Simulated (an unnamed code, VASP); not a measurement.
BaTiO3: VASP beside the unnamed code

Contents of INCAR:

```
SYSTEM = BaTiO3
PREC = Accurate
ENCUT = 1340
EDIFF = 1E-6
ISMEAR = 0
SIGMA = 0.05
LREAL = .False.
LASPH = .True.
NELM = 200
ALGO = Normal
ISIF = 2
LWAVE = .False.
LCHARG = .False.
LMAXMIX = 4
LDAU = .True.
LDAUTYPE = 2
LDAUL = -1 2 -1
LDAUU = 0 4 0
LDAUJ = 0 0 0
LDAUPRINT = 1
GGA = PE
NBANDS = 28
GGA_COMPAT = .False.
```

File KPOINTS:

```
regular mesh
0
Gamma
  8 8 8
  0 0 0
```

The input POSCAR:

```
BaTiO3
1.0
    4.0622910132      0.0000000000      0.0000000000
    0.0000000000      4.0622910132      0.0000000000
    0.0000000000      0.0000000000      4.0622910132
Ba Ti O
1 1 3
Direct
    0.5000000000      0.5000000000      0.5000000000
    0.0000000000      0.0000000000      0.0000000000
    0.5000000000      0.0000000000      0.0000000000
    0.0000000000      0.5000000000      0.0000000000
    0.0000000000      0.0000000000      0.5000000000
```

Input for the unnamed code:

```yaml
crystal:
  lattice:
    - [4.0622910132, 0.0, 0.0]
    - [0.0, 4.0622910132, 0.0]
    - [0.0, 0.0, 4.0622910132]
  atoms:
    - { symbol: Ba, position: [0.5, 0.5, 0.5] }
    - { symbol: Ti, position: [0.0, 0.0, 0.0] }
    - { symbol: O, position: [0.5, 0.0, 0.0] }
    - { symbol: O, position: [0.0, 0.5, 0.0] }
    - { symbol: O, position: [0.0, 0.0, 0.5] }
basis:
  ecutwfc: 520.0
kpoints:
  mp_grid: { grid: [8, 8, 8] }
hamiltonian:
  xc: pbe
  pseudopotentials: { kind: paw, paw: { folder: soft_1 } }
  hubbard: { sites: [{ species: Ti, l: d, u_eff: 4.0 }] }
scf:
  occupations: { method: gaussian, width: 0.05 }
output:
  forces: true
  stress: true
  eigenvalues: true
  write_density: true
  write_potential: true
  elf: true
  volumetric_format: npy
```

Change from the starting cell: mode 1 frozen in at +0.000 Å, equal normal strain along x, y and z +0.0083.

Alike in both runs: task single point; functional PBE; k mesh 8 × 8 × 8; occupations gaussian, width 0.05 eV; no spin polarisation; Hubbard terms Ti d U = 4.0 eV.

```csv
,VASP,unnamed code
version,VASP 6.6.1,unnamed code
potentials or method,"VASP PAW PBE potentials, release 64 (Ba_sv, Ti_sv, O_h)","scalar-relativistic, plane waves, PAW"
plane-wave cutoff (eV),1340,520
valence electrons in the cell,40,40
```

VASP gave:

* gap on the k mesh at the Fermi level (eV): 2.12
* least direct gap on the mesh (eV): 2.34
* pressure (GPa): -0.8

**Question.** Estimate the unnamed code's values.

**Answer.** gap on the k mesh at the Fermi level (eV): 2.15; least direct gap on the mesh (eV): 2.34; pressure (GPa): -3.8.

The programs project onto different local orbitals, so the same U acts differently, and such runs can settle in different states.

Neither program's run includes spin-orbit coupling.

Time and hardware:

- unnamed code: 9 s of wall time on 2 threads of an Arm Neoverse N1, started by `dft run input.yaml --threads 2 --pin off --max-ram 4096MiB --backend cpu --events-out ev --progress --plain --runs-dir out`.

Each time is that of a single run on a host shared with other jobs, which can slow it. A time includes anything else that the run computed. The unnamed code was a development build.
